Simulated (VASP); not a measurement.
# As in VASP: single point with PBE+D4

Aim: the single point of As with PBE+D4.

Everything below comes from runs of VASP 6.6.1. Logs are shortened: lines on timing, memory, paths and dates and some standing lists are left out, and cuts for length are marked.

### Step 1. The cell of the first run

The cell holds a sheet with vacuum, 2 atoms: a = 3.566 Å, b = 3.566 Å, c = 26.600 Å, α = 90.00°, β = 90.00°, γ = 120.00°.

### Step 2. Single point, PBE+D4

INCAR

```
PREC = Accurate
ENCUT = 400
EDIFF = 1E-6
ISMEAR = 0
SIGMA = 0.03
LREAL = False
LASPH = True
NELM = 120
ALGO = Normal
ISIF = 2
LWAVE = False
LCHARG = False
LDIPOL = True
IDIPOL = 3
DIPOL = 0.5 0.5 0.289
GGA = PE
IVDW = 13
NBANDS = 12
GGA_COMPAT = False
NELMDL = -8
```

KPOINTS

```
Automatic mesh
0
Gamma
  12 12 1
```

POSCAR

```
As
1.0
    3.5655719369      0.0000000000      0.0000000000
   -1.7827859684      3.0878758764      0.0000000000
    0.0000000000      0.0000000000     26.6000000028
As
2
Direct
    0.3333333333      0.6666666667      0.2631778898
    0.6666666667      0.3333333333      0.3157694785
```

Potentials or basis: VASP PAW PBE potentials, release 64 (As).

Run with:

```sh
$ cat potpaw_PBE.64/As/POTCAR > POTCAR
$ mpirun -np 1 vasp_std > vasp.out
```

OUTCAR:

```text
PREC = Accurate
   ENCUT = 400
   EDIFF = 1E-6
   ISMEAR = 0
   LREAL = False
   LASPH = True
   NELM = 120
   ISIF = 2
   GGA = PE
   IVDW = 13
   NELMDL = -8

 ion  position               nearest neighbor table
   1  0.333  0.667  0.263-   2 2.49   2 2.49   2 2.49
   2  0.667  0.333  0.316-   1 2.49   1 2.49   1 2.49

  LATTYP: Found a hexagonal cell.
 ALAT       =     3.5655719369
 C/A-ratio  =     7.4602337223

  Lattice vectors:

 A1 = (   3.5655719369,   0.0000000000,   0.0000000000)
 A2 = (  -1.7827859684,   3.0878758764,   0.0000000000)
 A3 = (   0.0000000000,   0.0000000000,  26.6000000028)

Analysis of symmetry for initial positions (statically):
=====================================================================
 Subroutine PRICEL returns:
 Original cell was already a primitive cell.

 Routine SETGRP: Setting up the symmetry group for a
 hexagonal supercell.

 Subroutine GETGRP returns: Found 12 space group operations
 (whereof  6 operations were pure point group operations)
 out of a pool of 24 trial point group operations.

The static configuration has the point symmetry C_3v.
 The point group associated with its full space group is D_3d.

Analysis of symmetry for dynamics (positions and initial velocities):
=====================================================================
 Subroutine PRICEL returns:
 Original cell was already a primitive cell.

 Routine SETGRP: Setting up the symmetry group for a
 hexagonal supercell.

 Subroutine GETGRP returns: Found 12 space group operations
 (whereof  6 operations were pure point group operations)
 out of a pool of 24 trial point group operations.

The dynamic configuration has the point symmetry C_3v.
 The point group associated with its full space group is D_3d.

 Subroutine INISYM returns: Found 12 space group operations
 (whereof  6 operations are pure point group operations),
 and found     1 'primitive' translations

----------------------------------------------------------------------------------------

                                     Primitive cell

  volume of cell :     292.8672

  direct lattice vectors                    reciprocal lattice vectors
     3.565571937  0.000000000  0.000000000     0.280459914  0.161923607  0.000000000
    -1.782785968  3.087875876  0.000000000     0.000000000  0.323847214  0.000000000
     0.000000000  0.000000000 26.600000003     0.000000000  0.000000000  0.037593985

  length of vectors
     3.565571937  3.565571937 26.600000003     0.323847214  0.323847214  0.037593985

  position of ions in fractional coordinates (direct lattice)
     0.333333333  0.666666667  0.263177890
     0.666666667  0.333333333  0.315769479

  ion indices of the primitive-cell ions
   primitive index   ion index
                 1           1
                 2           2

----------------------------------------------------------------------------------------

 KPOINTS: Automatic mesh

Automatic generation of k-mesh.
 Grid dimensions read from file:
 generate k-points for:   12   12    1

 Generating k-lattice:

  Cartesian coordinates                     Fractional coordinates (reciprocal lattice)
     0.023371660  0.013493634  0.000000000     0.083333333  0.000000000  0.000000000
     0.000000000  0.026987268  0.000000000     0.000000000  0.083333333  0.000000000
     0.000000000  0.000000000  0.037593985     0.000000000  0.000000000  1.000000000

  Length of vectors
     0.026987268  0.026987268  0.037593985

  Shift w.r.t. Gamma in fractional coordinates (k-lattice)
     0.000000000  0.000000000  0.000000000

 Subroutine IBZKPT returns following result:
 ===========================================

 Found     19 irreducible k-points:

 Following reciprocal coordinates:
            Coordinates               Weight
  0.000000  0.000000  0.000000      1.000000
  0.083333  0.000000  0.000000      6.000000
  0.166667  0.000000  0.000000      6.000000
  0.250000 -0.000000  0.000000      6.000000
  0.333333  0.000000  0.000000      6.000000
  0.416667  0.000000  0.000000      6.000000
[... 11 lines left out ...]
  0.333333  0.250000  0.000000     12.000000
  0.333333  0.333333  0.000000      2.000000
   k-points           NKPTS =     19   k-points in BZ     NKDIM =     19   number of bands    NBANDS=     12
   number of dos      NEDOS =    301   number of ions     NIONS =      2
   total plane-waves  NPLWV = 103680
   dimension x,y,z NGX =    24 NGY =   24 NGZ =  180
   dimension x,y,z NGXF=    48 NGYF=   48 NGZF=  360
   ions per type =               2
   NGX,Y,Z   is equivalent  to a cutoff of  11.19, 11.19, 11.25 a.u.
   NGXF,Y,Z  is equivalent  to a cutoff of  22.38, 22.38, 22.50 a.u.
 SYSTEM =  unknown system
   PREC   = accura    normal or accurate (medium, high low for compatibility)
   ISTART =      0    job   : 0-new  1-cont  2-samecut
   ICHARG =      2    charge: 1-file 2-atom 10-const
   ISPIN  =      1    spin polarized calculation?
   LNONCOLLINEAR =      F non collinear calculations
   LSORBIT =      F    spin-orbit coupling
   LASPH  =      T    aspherical Exc in radial PAW
   ENCUT  =  400.0 eV  29.40 Ry    5.42 a.u.   5.81  5.81 43.38*2*pi/ulx,y,z
   NELM   =    120;   NELMIN=  2; NELMDL= -8     # of ELM steps
   EDIFF  = 0.1E-05   stopping-criterion for ELM
   LREAL  =      F    real-space projection
   EDIFFG = 0.1E-04   stopping-criterion for IOM
   NSW    =      0    number of steps for IOM
   IBRION =     -1    ionic relax: 0-MD 1-quasi-New 2-CG
   NFREE  =      0    steps in history (QN), initial steepest desc. (CG)
   ISIF   =      2    stress and relaxation
   ISYM   =      2    0-nonsym 1-usesym 2-fastsym
   POTIM  = 0.5000    time-step for ionic-motion
   TEBEG  =    0.0;   TEEND  =   0.0 temperature during run
   PSTRESS=    0.0 pullay stress
   NELECT =      10.0000    total number of electrons
   NUPDOWN=      -1.0000    fix difference up-down
   EMIN   =  10.00;   EMAX   =-10.00  energy-range for DOS
   EFERMI =   0.00;   METHOD = LEGACY
   ISMEAR =     0;   SIGMA  =   0.03  broadening in eV -4-tet -1-fermi 0-gaus
   EFERMI_NEDOS =   21; number of points for ismear=-14 and -15
   IALGO  =     38    algorithm
   IMIX   =      4    mixing-type and parameters
     AMIX     =   0.40;   BMIX     =  1.00
     AMIX_MAG =   1.60;   BMIX_MAG =  1.00
  volume/ion in A,a.u.               =     146.43       988.18
  Fermi-wavevector in a.u.,A,eV,Ry     =   0.531110  1.003653  3.837904  0.282078
  Thomas-Fermi vector in A             =   1.553983
   LORBIT       =      0    0 simple, 1 ext, 2 COOP (PROOUT), +10 PAW based schemes
   GGA     = PE    functional components
   LHFCALC =     F    Hartree Fock is set to
   AEXX    =    0.0000 exact exchange contribution
   IVDW    =    13    specifies the selected vdW correction
   LEPSILON=     F    determine dielectric tensor
   LRPA    =     F    only Hartree local field effects (RPA)
 non-spin polarized calculation
 Gauss-broadening in eV      SIGMA  =   0.03
  energy-cutoff  :      400.00
  volume of cell :      292.87
 maximum number of plane-waves:      5360
 NGX is ok and might be reduce to    24

 dipolmoment           0.000000      0.000000     -0.000005 electrons x Angstroem

 number of electron      10.0000000 magnetization

 dipolmoment           0.000000      0.000000      0.000000 electrons x Angstroem

 Free energy of the ion-electron system (eV)
  ---------------------------------------------------
  ext. energy  EPLUGINS =         0.00000000
  ---------------------------------------------------
  free energy    TOTEN  =        -9.32667753 eV

  energy without entropy =       -9.32667753  energy(sigma->0) =       -9.32667753

 E-fermi :  -3.6459     XC(G=0):  -1.9882

 val. band max:       -3.8253426868   @ k =   0.0000   0.0000   0.0000
 cond. band min:      -2.2893419701   @ k =   0.3333   0.0000   0.0000
 fundamental gap:      1.5360007167
 Fermi energy:        -3.6459445646

 k-point     1 :       0.0000    0.0000    0.0000
  band No.  band energies     occupation
      1     -17.5439      2.00000
      2     -11.1310      2.00000
      3      -4.5466      2.00000
      4      -3.8253      2.00000
      5      -3.8253      2.00000
      6      -1.7754      0.00000
      7      -0.3065      0.00000
      8      -0.3065      0.00000
      9       0.9177      0.00000
     10       1.1758      0.00000
     11       1.6066      0.00000
     12       1.9090      0.00000

 k-point     2 :       0.0833    0.0000    0.0000
  band No.  band energies     occupation
      1     -17.4488      2.00000
      2     -11.1108      2.00000
      3      -4.7458      2.00000
      4      -4.4971      2.00000
      5      -4.0416      2.00000
      6      -1.1762      0.00000
      7      -0.4045      0.00000
      8      -0.0885      0.00000
      9       1.0599      0.00000
     10       1.2888      0.00000
     11       1.7161      0.00000
     12       2.0222      0.00000

 k-point     3 :       0.1667    0.0000    0.0000
  band No.  band energies     occupation
      1     -17.1663      2.00000
      2     -11.0980      2.00000
      3      -6.1244      2.00000
      4      -4.5186      2.00000
      5      -4.3853      2.00000
      6      -1.5754      0.00000
      7       0.3066      0.00000
      8       0.3329      0.00000
      9       1.4081      0.00000
     10       1.6434      0.00000
     11       2.0417      0.00000
     12       2.3498      0.00000
[... 211 lines left out ...]
 k-point    18 :       0.3333    0.2500    0.0000
  band No.  band energies     occupation
      1     -14.5255      2.00000
      2     -13.2683      2.00000
      3      -8.1305      2.00000
      4      -6.4212      2.00000
      5      -5.4881      2.00000
      6      -1.7070      0.00000
      7       0.2030      0.00000
      8       0.8404      0.00000
      9       3.9103      0.00000
     10       4.4884      0.00000
     11       4.7085      0.00000
     12       5.2497      0.00000

 k-point    19 :       0.3333    0.3333    0.0000
  band No.  band energies     occupation
      1     -13.8788      2.00000
      2     -13.8788      2.00000
      3      -8.3721      2.00000
      4      -5.9331      2.00000
      5      -5.9331      2.00000
      6      -1.9637      0.00000
      7       0.7017      0.00000
      8       0.7017      0.00000
      9       4.2006      0.00000
     10       5.1542      0.00000
     11       5.1542      0.00000
     12       5.9274      0.00000

------------------------ aborting loop because EDIFF is reached ----------------------------------------

 vacuum level on the upper side and lower side of the slab       (xc-potential included)        -0.008        -0.008

  DFT-D4 for vdW energy calculation

  Edisp (eV):   -0.49514

  FORCE on cell =-STRESS in cart. coord.  units (eV):
  Direction    XX          YY          ZZ          XY          YZ          ZX
  --------------------------------------------------------------------------------------
  -------------------------------------------------------------------------------------
  Total       0.07385     0.07385     0.11634     0.00000     0.00000    -0.00000
  in kB       0.40400     0.40400     0.63645     0.00000     0.00000    -0.00000
  external pressure =        0.48 kB  Pullay stress =        0.00 kB

 VOLUME and BASIS-vectors are now :
 -----------------------------------------------------------------------------
  energy-cutoff  :      400.00
  volume of cell :      292.87
      direct lattice vectors                 reciprocal lattice vectors
     3.565571937  0.000000000  0.000000000     0.280459914  0.161923607  0.000000000
    -1.782785968  3.087875876  0.000000000     0.000000000  0.323847214  0.000000000
     0.000000000  0.000000000 26.600000003     0.000000000  0.000000000  0.037593985

 POSITION                                       TOTAL-FORCE (eV/Angst)
 -----------------------------------------------------------------------------------
     -0.00000      2.05858      7.00053        -0.000000      0.000000     -0.081067
      1.78279      1.02929      8.39947         0.000000     -0.000000      0.081067
 -----------------------------------------------------------------------------------
    total drift:                                0.000000     -0.000000      0.000003

  FREE ENERGIE OF THE ION-ELECTRON SYSTEM (eV)
  ---------------------------------------------------
  free  energy   TOTEN  =        -9.8218217870 eV

  energy  without entropy=       -9.8218217870  energy(sigma->0) =       -9.82182179

 vacuum level on the upper side and lower side of the slab         1.433         1.433
```

Run time: 42 s. Hardware: 1 thread of Intel Xeon 8481C, shared host; peak memory 0.3 GiB.

Results:

```yaml
Free_energy: -9.8218 eV
Largest_force: 0.081 eV/Å
Band_gap_on_the_k_mesh: 1.54 eV (least direct gap 2.05 eV)
Dispersion_energy_per_atom: -0.248 eV
```

Forces on the atoms (eV/Å):
```
As   0.000  0.000 -0.081
As   0.000  0.000  0.081
```

Levels at points of the mesh, in eV from the valence-band top:
```tsv
k point	band 1	band 2	band 3	band 4	band 5	band 6	band 7	band 8	band 9	band 10
(0.00, 0.00, 0.00)	-13.72	-7.31	-0.72	0.00	0.00	2.05	3.52	3.52	4.74	5.00
(0.50, 0.00, 0.00)	-11.20	-9.23	-3.56	-1.95	-1.71	1.93	3.03	4.51	6.17	8.27
```
